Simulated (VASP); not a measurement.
Set up this calculation in VASP 6.6.1, as the native input.

- Task: single point
- Functional: LDA
- Potentials or basis: VASP PAW LDA potentials, release 64 (B, P)
- Cutoff: 420 eV
- k mesh: 12 × 12 × 1
- Occupations: gaussian, width 0.02 eV
- Spin: no spin polarisation
- Dipole correction: yes
- Further INCAR settings: ALGO = Normal; EDIFF = 1e-06; NBANDS = 11; NELMDL = -8

The structure of BP lies in POSCAR:

```
BP
1.0
    3.0020000000      0.0000000000      0.0000000000
   -1.5010000000      2.5998082621      0.0000000000
    0.0000000000      0.0000000000     28.0000000000
B P
1 1
Direct
    0.3333333333      0.6666666667      0.5153035714
    0.6666666667      0.3333333333      0.4846964286
```

These files were run (other wordings do the same):

INCAR

```
SYSTEM = BP
ALGO = Normal ; DIPOL = 0.5 0.5 0.500
EDIFF = 1E-6 ; ENCUT = 420
GGA_COMPAT = .FALSE. ; IDIPOL = 3
ISIF = 2 ; ISMEAR = 0
LASPH = .TRUE. ; LCHARG = .FALSE.
LDIPOL = .TRUE. ; LREAL = .FALSE.
LWAVE = .FALSE. ; NBANDS = 11
NELM = 120 ; NELMDL = -8
PREC = Accurate ; SIGMA = 0.02
```

KPOINTS

```
k-points
0
G
  12 12 1
  0 0 0
```

Potentials or basis: VASP PAW LDA potentials, release 64 (B, P).

Command:

```sh
$ cat potpaw_LDA.64/B/POTCAR potpaw_LDA.64/P/POTCAR > POTCAR
$ mpirun -np 1 vasp_std > vasp.out
```

It gave:

```yaml
Largest_force: 4.098 eV/Å
Band_gap_on_the_k_mesh: zero (bands 4 and 5 overlap by 0.68 eV)
```

Wall time 95 s on 1 thread of Intel Xeon 8259CL, with other jobs on the host, peak memory 0.22 GiB.
